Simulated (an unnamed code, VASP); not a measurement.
PbS: VASP beside the unnamed code

```
CELL_PARAMETERS angstrom
2.06130 -5.93756 0.00000
2.06130 5.93756 0.00000
0.00000 0.00000 4.24094
ATOMIC_POSITIONS crystal
Pb 0.86944 0.13056 0.75000
Pb 0.13056 0.86944 0.25000
S 0.64520 0.35480 0.75000
S 0.35480 0.64520 0.25000
```

Alike in both runs: task single point; functional r2SCAN; k mesh 6 × 6 × 6; no spin polarisation.

```csv
,VASP,unnamed code
version,VASP 6.6.1,unnamed code
potentials or method,"VASP PAW PBE potentials, release 64 (Pb_d, S), cutoff 520 eV","plane waves, PAW"
occupations,"gaussian, width 0.01 eV",fixed
valence electrons in the cell,40,40
```

VASP gave:

| Property | Result |
| --- | --- |
| pressure (GPa) | 1.6 |
| traceless stress, the component that is largest in VASP (GPa) | -0.11 |

Task: What did the unnamed code give for the same quantities?

Result: Pressure (GPa): 1.6; traceless stress, the component that is largest in VASP (GPa): -0.10.

VASP's potentials were made for PBE, not for r2SCAN.

Spin-orbit coupling is off throughout.
